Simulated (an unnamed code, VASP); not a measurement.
## One calculation of Bi2Se3, two programs

INCAR

```
ALGO = Normal ; EDIFF = 1E-6
ENCUT = 520 ; GGA = PE
ISIF = 2 ; ISMEAR = 0
IVDW = 12 ; LASPH = T
LCHARG = F ; LREAL = F
LWAVE = F ; NBANDS = 32
NELM = 60 ; PREC = Accurate
SIGMA = 0.01
```

Contents of KPOINTS:

```
k-points
0
Gamma
  5 5 5
```

POSCAR

```
Bi2Se3
1.0
    2.0363830464      1.1757062974      9.3835167587
   -2.0363830464      1.1757062974      9.3835167587
    0.0000000000     -2.3514126047      9.3835167587
Bi Se
2 3
Direct
    0.4008000000      0.4008000000      0.4008000000
    0.5992000000      0.5992000000      0.5992000000
    0.0000000000      0.0000000000      0.0000000000
    0.2117000000      0.2117000000      0.2117000000
    0.7883000000      0.7883000000      0.7883000000
```

Input for the unnamed code:

```yaml
crystal:
  lattice:
    - [2.036383046416263, 1.1757062974398322, 9.383516758679265]
    - [-2.036383046416263, 1.1757062974398322, 9.383516758679265]
    - [0.0, -2.351412604710141, 9.383516758679265]
  atoms:
    - { symbol: Bi, position: [0.4008, 0.4008, 0.4008] }
    - { symbol: Bi, position: [0.5992, 0.5992, 0.5992] }
    - { symbol: Se, position: [0.0, 0.0, 0.0] }
    - { symbol: Se, position: [0.2117, 0.2117, 0.2117] }
    - { symbol: Se, position: [0.7883, 0.7883, 0.7883] }
kpoints:
  mp_grid:
    grid: [5, 5, 5]
hamiltonian:
  xc: pbe
  dispersion: d3bj
  pseudopotentials:
    kind: nc
scf:
  convergence:
    dr2_threshold: 1.0e-06
  occupations:
    method: fixed
  eigensolver:
    kind: auto
    full_accuracy: true
output:
  stress: true
```

Alike in both runs: task single point; functional PBE; dispersion D3(BJ); k mesh 5 × 5 × 5; no spin polarisation.

|  | VASP | unnamed code |
| --- | --- | --- |
| version | VASP 6.6.1 | unnamed code |
| potentials or method | VASP PAW PBE potentials, release 64 (Bi_d, Se), cutoff 520 eV | plane waves |
| occupations | gaussian, width 0.01 eV | fixed |
| valence electrons in the cell | 48 | 78 |

The unnamed code gave:

| Quantity | Value |
| --- | --- |
| pressure (GPa) | 3.8 |
| traceless stress, the component that is largest in VASP (GPa) | -0.08 |

Problem. What did VASP give for the same quantities?

Solution. Pressure (GPa): 3.8; traceless stress, the component that is largest in VASP (GPa): -0.05.

VASP's potentials hold 48 valence electrons a cell and the unnamed code's 78, so a difference there can come from the potentials and not from the codes. The unnamed code's warnings: stress scf threshold loose.

Spin-orbit coupling is off throughout.
